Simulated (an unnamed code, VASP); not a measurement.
Zr6GeRu: VASP beside the unnamed code

```xyz
8
Lattice="4.1858 0.0000 0.0000 0.0000 4.1858 0.0000 0.0000 0.0000 9.2616" Properties=species:S:1:pos:R:3 pbc="T T T"
Zr    2.0929    2.0929    0.0000
Zr    2.0929    2.0929    4.6308
Zr    2.0929    0.0000    2.3255
Zr    2.0929    0.0000    6.9361
Zr    0.0000    2.0929    2.3255
Zr    0.0000    2.0929    6.9361
Ge    0.0000    0.0000    4.6308
Ru    0.0000    0.0000    0.0000
```

Change from the starting cell: species swapped into the MnAlNi6 type (P4/mmm, No. 123).

Alike in both runs: functional PBE; k mesh 4 × 4 × 2; occupations gaussian, width 0.2 eV; no spin polarisation.

The unnamed code relaxed the structure, and its values are those at the end. VASP's run is a single point on that final structure, the one shown.

```csv
,VASP,unnamed code
version,VASP 6.6.1,unnamed code
potentials or method,"VASP PAW PBE potentials, release 64 (Zr_sv, Ge_d, Ru_pv)","scalar-relativistic, plane waves, PAW"
plane-wave cutoff (eV),620,420
valence electrons in the cell,100,102
```

```tsv
	VASP	unnamed code	unnamed code less VASP
gap on the k mesh at the Fermi level (eV)	none	none	-
pressure (GPa)	-0.3	-0.3	-0.05
rms of the force components (eV/Å)	0.025	0.031	+0.0058
```

A gap of «none» marks a metal or a gap that the smearing closes. VASP's potentials hold 100 valence electrons a cell and the unnamed code's 102, so a difference there can come from the potentials and not from the codes.

The k mesh is coarse, so the values compare programs but aren't converged.

How long it took:

- unnamed code: 58 s of wall time on 1 thread of an Intel Xeon at 2.7 GHz, started by `dft run input.yaml --threads 1 --pin off --max-ram 2560MiB --backend cpu --events-out ev --progress --plain --runs-dir out`.

Each run was timed once on a host shared with other jobs, which can slow it. The unnamed code's time covers its whole relaxation, of 7 steps. The unnamed code was a development build. These times show the scale of the cost.
